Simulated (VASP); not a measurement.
Input of a VASP 6.6.1 run:

File INCAR:

```
PREC = Accurate ; ENCUT = 500
EDIFF = 1E-7 ; ISMEAR = 0
SIGMA = 0.1 ; LREAL = F
LASPH = T ; NELM = 120
ALGO = Normal ; ISIF = 3
LWAVE = F ; LCHARG = F
GGA = PS ; IBRION = 2
NSW = 90 ; EDIFFG = -0.04
GGA_COMPAT = F ; NELMIN = 4
```

KPOINTS

```
regular mesh
0
Gamma
  6 6 2
```

POSCAR

```
Sb
1.0
    3.5783976496      0.0000000000      0.0000000000
   -1.7891988248      3.0989832694      0.0000000000
    0.0000000000      0.0000000000     11.5410386985
Sb
4
Direct
    0.0000000000      0.0000000000      0.0000000000
    0.0000000000      0.0000000000      0.5000000000
    0.3333333333      0.6666666667      0.7500000000
    0.6666666667      0.3333333333      0.2500000000
```

Potentials or basis: VASP PAW PBE potentials, release 64 (Sb).

Run with:

```sh
$ cat potpaw_PBE.64/Sb/POTCAR > POTCAR
$ mpirun -np 1 vasp_std > vasp.out
```

Task: Predict the relaxed volume.

Result: 26.07 Å³/atom.

Task: Predict the space group after relaxing (to 0.1 Å).

Result: P6_3/mmc (No. 194).

Task: Estimate the band gap on the k mesh.

Result: Zero (bands 10 and 11 overlap by 7.55 eV).

Final structure:
```xyz
4
Lattice="3.2912 0.0000 0.0000 -1.6456 2.8502 0.0000 0.0000 0.0000 11.1154" Properties=species:S:1:pos:R:3 pbc="T T T"
Sb    0.0000    0.0000    0.0000
Sb    0.0000    0.0000    5.5577
Sb    0.0000    1.9002    8.3365
Sb    1.6456    0.9501    2.7788
```

Caveat: the volume moved by over 15 % at a fixed basis, so the end points are rough; the PAW data sets were made with another functional, which shifts forces and pressure a little; spin-orbit coupling is left out, which moves the levels of the heavy elements.

Time and hardware: the PBEsol cell relaxation behind this (4 atoms in its input) took 98 s on one MPI rank of Intel Xeon (Emerald Rapids). The host was shared with other jobs, which can slow a run.
